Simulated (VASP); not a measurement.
Crystal: AlN.

```
CELL_PARAMETERS angstrom
0.00000 2.18399 2.18399
2.18399 0.00000 2.18399
2.18399 2.18399 0.00000
ATOMIC_POSITIONS crystal
Al 0.00000 0.00000 0.00000
N 0.25000 0.25000 0.25000
```

* Program: VASP 6.6.1
* Task: relaxation of cell and atoms
* Functional: PBE
* Potentials or basis: VASP PAW PBE potentials, release 64 (Al, N)
* Cutoff: 600 eV
* k mesh: 10 × 10 × 10
* Occupations: gaussian, width 0.02 eV
* Spin: no spin polarisation

At the start: pressure 4.5 GPa; volume 10.42 Å³/atom.

Problem. How do energy, volume and symmetry change on relaxing?

Solution. Over 3 steps the energy falls by 3.2 meV/atom and the volume is 10.65 Å³/atom (+2.2 %); space group F-43m (No. 216, to 0.1 Å) before and after.

Step by step:
```
step  energy change (eV)  largest force (eV/Å)  pressure (GPa)  volume (Å³)
   1              0.0000                0.0000            4.48        20.83
   2             -0.0014                0.0000           -3.67        21.72
   3             -0.0064                0.0000            0.00        21.30
```

Final structure:
```yaml
crystal:
  lattice:
    - [0.00000, 2.20017, 2.20017]
    - [2.20017, 0.00000, 2.20017]
    - [2.20017, 2.20017, 0.00000]
  atoms:
    - { symbol: Al, position: [0.00000, 0.00000, 0.00000] }
    - { symbol: N, position: [0.25000, 0.25000, 0.25000] }
```

The PBE cell relaxation behind this (2 atoms in its input) took 33 s of wall time on one MPI rank of Intel Xeon 8481C. Launch command: `mpirun -np 1 vasp_std > vasp.out`. The host was shared with other jobs.
